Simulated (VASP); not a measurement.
# MoSe2 (P6_3/mmc) in VASP: a series of runs, part 2 of 2

VASP 6.6.1. The steps go on from the part before.

### Step 3. Relaxation of shape and atoms at fixed volume, PBE+D3(BJ) (20.91 Å³/atom)

This run uses another cell than the first one, of 20.91 Å³/atom.

The input, INCAR:

```
PREC = Accurate ; ENCUT = 500
EDIFF = 1E-7 ; ISMEAR = 0
SIGMA = 0.02 ; LREAL = F
LASPH = T ; NELM = 120
ALGO = Normal ; ISIF = 4
LWAVE = F ; LCHARG = F
GGA = PE ; IVDW = 12
IBRION = 2 ; NSW = 50
EDIFFG = -0.01 ; GGA_COMPAT = F
NELMIN = 4
```

The input, KPOINTS:

```
regular mesh
0
Gamma
  12 12 2
```

The input, POSCAR:

```
MoSe2
1.0
    3.3225605517      0.0000000000      0.0000000000
   -1.6612802759      2.8774218434      0.0000000000
    0.0000000000      0.0000000000     13.1216684635
Mo Se
2 4
Direct
    0.3333333333      0.6666666667      0.2500000000
    0.6666666667      0.3333333333      0.7500000000
    0.3333333333      0.6666666667      0.6212945653
    0.6666666667      0.3333333333      0.1212945653
    0.3333333333      0.6666666667      0.8787054347
    0.6666666667      0.3333333333      0.3787054347
```

Potentials or basis: VASP PAW PBE potentials, release 64 (Mo_sv, Se).

On the command line:

```console
cat potpaw_PBE.64/Mo_sv/POTCAR potpaw_PBE.64/Se/POTCAR > POTCAR
mpirun -np 1 vasp_std > vasp.out
```

OUTCAR:

```text
PREC = Accurate
   ENCUT = 500
   EDIFF = 1E-7
   ISMEAR = 0
   LREAL = F
   LASPH = T
   NELM = 120
   ISIF = 4
   GGA = PE
   IVDW = 12
   IBRION = 2
   NSW = 50
   EDIFFG = -0.01
   NELMIN = 4
 IVDW          = 12

 ion  position               nearest neighbor table
   1  0.333  0.667  0.250-   4 2.56   6 2.56   4 2.56   6 2.56   4 2.56   6 2.56
   2  0.667  0.333  0.750-   3 2.56   5 2.56   3 2.56   5 2.56   3 2.56   5 2.56
   3  0.333  0.667  0.621-   2 2.56   2 2.56   2 2.56
   4  0.667  0.333  0.121-   1 2.56   1 2.56   1 2.56
   5  0.333  0.667  0.879-   2 2.56   2 2.56   2 2.56
   6  0.667  0.333  0.379-   1 2.56   1 2.56   1 2.56

  LATTYP: Found a hexagonal cell.
 ALAT       =     3.3225605517
 C/A-ratio  =     3.9492639064

  Lattice vectors:

 A1 = (   3.3225605517,   0.0000000000,   0.0000000000)
 A2 = (  -1.6612802759,   2.8774218434,   0.0000000000)
 A3 = (   0.0000000000,   0.0000000000,  13.1216684635)

Analysis of symmetry for initial positions (statically):
=====================================================================
 Subroutine PRICEL returns:
 Original cell was already a primitive cell.

 Routine SETGRP: Setting up the symmetry group for a
 hexagonal supercell.

 Subroutine GETGRP returns: Found 24 space group operations
 (whereof 12 operations were pure point group operations)
 out of a pool of 24 trial point group operations.

The static configuration has the point symmetry D_3d.
 The point group associated with its full space group is D_6h.

Analysis of symmetry for dynamics (positions and initial velocities):
=====================================================================
 Subroutine PRICEL returns:
 Original cell was already a primitive cell.

 Routine SETGRP: Setting up the symmetry group for a
 hexagonal supercell.

 Subroutine GETGRP returns: Found 24 space group operations
 (whereof 12 operations were pure point group operations)
 out of a pool of 24 trial point group operations.

The dynamic configuration has the point symmetry D_3d.
 The point group associated with its full space group is D_6h.

[... 106 lines left out ...]
   EDIFF  = 0.1E-06   stopping-criterion for ELM
   LREAL  =      F    real-space projection
   EDIFFG = -.1E-01   stopping-criterion for IOM
   NSW    =     50    number of steps for IOM
   IBRION =      2    ionic relax: 0-MD 1-quasi-New 2-CG
   NFREE  =      1    steps in history (QN), initial steepest desc. (CG)
   ISIF   =      4    stress and relaxation
   ISYM   =      2    0-nonsym 1-usesym 2-fastsym
   POTIM  = 0.5000    time-step for ionic-motion
   TEBEG  =    0.0;   TEEND  =   0.0 temperature during run
   PSTRESS=    0.0 pullay stress
   NELECT =      52.0000    total number of electrons
   NUPDOWN=      -1.0000    fix difference up-down
   EMIN   =  10.00;   EMAX   =-10.00  energy-range for DOS
   EFERMI =   0.00;   METHOD = LEGACY
   ISMEAR =     0;   SIGMA  =   0.02  broadening in eV -4-tet -1-fermi 0-gaus
   EFERMI_NEDOS =   21; number of points for ismear=-14 and -15
   IALGO  =     38    algorithm
   IMIX   =      4    mixing-type and parameters
     AMIX     =   0.40;   BMIX     =  1.00
     AMIX_MAG =   1.60;   BMIX_MAG =  1.00
  volume/ion in A,a.u.               =      20.91       141.09
  Fermi-wavevector in a.u.,A,eV,Ry     =   1.220640  2.306674 20.272150  1.489961
  Thomas-Fermi vector in A             =   2.355850
   LORBIT       =      0    0 simple, 1 ext, 2 COOP (PROOUT), +10 PAW based schemes
   GGA     = PE    functional components
   LHFCALC =     F    Hartree Fock is set to
   AEXX    =    0.0000 exact exchange contribution
   IVDW    =    12    specifies the selected vdW correction
   LEPSILON=     F    determine dielectric tensor
   LRPA    =     F    only Hartree local field effects (RPA)
 conjugate gradient relaxation of ions
 non-spin polarized calculation
 Gauss-broadening in eV      SIGMA  =   0.02
  energy-cutoff  :      500.00
  volume of cell :      125.45
 maximum number of plane-waves:      3222
   NGX = 13   NGY = 13   NGZ = 47

--------------------------------------- Ionic step        1  -------------------------------------------

 number of electron      51.9999998 magnetization

 Free energy of the ion-electron system (eV)
  ---------------------------------------------------
  ext. energy  EPLUGINS =         0.00000000
  ---------------------------------------------------
  free energy    TOTEN  =       -39.90300794 eV

  energy without entropy =      -39.90300794  energy(sigma->0) =      -39.90300794

------------------------ aborting loop because EDIFF is reached ----------------------------------------

 Edisp (eV)   -2.71153

 E8    (eV) :    -1.1706
[... 167 lines left out ...]
--------------------------------------- Ionic step        5  -------------------------------------------

 number of electron      52.0000000 magnetization

 Free energy of the ion-electron system (eV)
  ---------------------------------------------------
  ext. energy  EPLUGINS =         0.00000000
  ---------------------------------------------------
  free energy    TOTEN  =       -39.92687257 eV

  energy without entropy =      -39.92687257  energy(sigma->0) =      -39.92687257

 E-fermi :   6.0643     XC(G=0): -10.4671

 val. band max:        5.9453303768   @ k =   0.0000   0.0000   0.0000
 cond. band min:       6.9157097335   @ k =   0.1667   0.1667   0.0000
 fundamental gap:      0.9703793567
 Fermi energy:         6.0643218986

 k-point     1 :       0.0000    0.0000    0.0000
  band No.  band energies     occupation
      1     -55.1615      2.00000
      2     -55.1614      2.00000
      3     -29.3155      2.00000
      4     -29.3154      2.00000
      5     -29.1401      2.00000
      6     -29.1401      2.00000
[... 805 lines left out ...]
     30       7.6609      0.00000
     31       8.8388      0.00000

 [... further k-points ...]

------------------------ aborting loop because EDIFF is reached ----------------------------------------

 Edisp (eV)   -2.71219

 E8    (eV) :    -1.1711
[... 29 lines left out ...]
  FREE ENERGIE OF THE ION-ELECTRON SYSTEM (eV)
  ---------------------------------------------------
  free  energy   TOTEN  =       -42.6390654412 eV

  energy  without entropy=      -42.6390654412  energy(sigma->0) =      -42.63906544

 reached required accuracy - stopping structural energy minimisation
```

OSZICAR:

```text
N       E                     dE             d eps       ncg     rms          rms(c)
DAV:   1     0.425199964601E+03    0.42520E+03   -0.28378E+04  2676   0.151E+03
DAV:   2    -0.168555700593E+02   -0.44206E+03   -0.43289E+03  3017   0.372E+02
DAV:   3    -0.413978738317E+02   -0.24542E+02   -0.24188E+02  2996   0.736E+01
[... 48 lines left out ...]
DAV:   5    -0.399268655549E+02    0.14493E-03   -0.10643E-03  2915   0.154E-01    0.295E-02
DAV:   6    -0.399268678659E+02   -0.23110E-05   -0.10138E-04  2873   0.471E-02    0.159E-02
DAV:   7    -0.399268723876E+02   -0.45218E-05   -0.98145E-06  2896   0.164E-02    0.566E-03
DAV:   8    -0.399268724860E+02   -0.98381E-07   -0.14927E-06  2765   0.707E-03    0.129E-03
DAV:   9    -0.399268725686E+02   -0.82536E-07   -0.14796E-07  2025   0.190E-03
   5 F= -.42639065E+02 E0= -.42639065E+02  d E =-.973489E-02
```

CONTCAR:

```text
MoSe2
   1.00000000000000
     3.3032342962721901    0.0000000000053774   -0.0000000000000000
    -1.6516171481811470    2.8606848152337734    0.0000000000000000
     0.0000000000000000   -0.0000000000000000   13.2756596986914239
  Mo              Se
     2     4
Direct
     0.3333333332999970    0.6666666667000030    0.2500000000000000
     0.6666666667000030    0.3333333332999970    0.7500000000000000
     0.3333333332999970    0.6666666667000030    0.6240169903665714
     0.6666666667000030    0.3333333332999970    0.1240169903665714
     0.3333333332999970    0.6666666667000030    0.8759830096334286
     0.6666666667000030    0.3333333332999970    0.3759830096334286

  0.00000000E+00  0.00000000E+00  0.00000000E+00
  0.00000000E+00  0.00000000E+00  0.00000000E+00
  0.00000000E+00  0.00000000E+00  0.00000000E+00
  0.00000000E+00  0.00000000E+00  0.00000000E+00
  0.00000000E+00  0.00000000E+00  0.00000000E+00
  0.00000000E+00  0.00000000E+00  0.00000000E+00
```

Wall time 9.5 min (1 thread of Oxide Virtual Turin-like, shared host); peak memory 0.27 GiB.

What came out:

```yaml
Free_energy: -42.6391 eV
Energy_gained_by_relaxing: 4.1 meV/atom
Ionic_steps: 5
Pressure_after_relaxing: -1.8 GPa
Largest_force_after_relaxing: 0.007 eV/Å
Band_gap_on_the_k_mesh: 0.97 eV (least direct gap 1.42 eV)
Dispersion_energy_per_atom: -0.452 eV
```

Forces on the atoms (eV/Å):
```
Mo   0.000  0.000  0.000
Mo   0.000  0.000  0.000
Se   0.000  0.000 -0.007
Se   0.000  0.000 -0.007
Se   0.000  0.000  0.007
Se   0.000  0.000  0.007
```

Step by step:
| step | energy change (eV) | largest force (eV/Å) | pressure (GPa) | volume (Å³) |
| --- | --- | --- | --- | --- |
| 1 | 0.0000 | 0.3775 | -4.25 | 125.45 |
| 2 | -0.0148 | 0.0477 | -2.88 | 125.45 |
| 3 | -0.0148 | 0.0388 | -2.84 | 125.45 |
| 4 | -0.0211 | 0.0204 | -2.44 | 125.45 |
| 5 | -0.0245 | 0.0067 | -1.84 | 125.45 |

Final structure:
```
Mo Se
1.0
     3.30323    0.00000    0.00000
    -1.65162    2.86068    0.00000
     0.00000    0.00000   13.27566
Mo Se
2 4
Direct
  0.33333 0.66667 0.25000
  0.66667 0.33333 0.75000
  0.33333 0.66667 0.62402
  0.66667 0.33333 0.12402
  0.33333 0.66667 0.87598
  0.66667 0.33333 0.37598
```
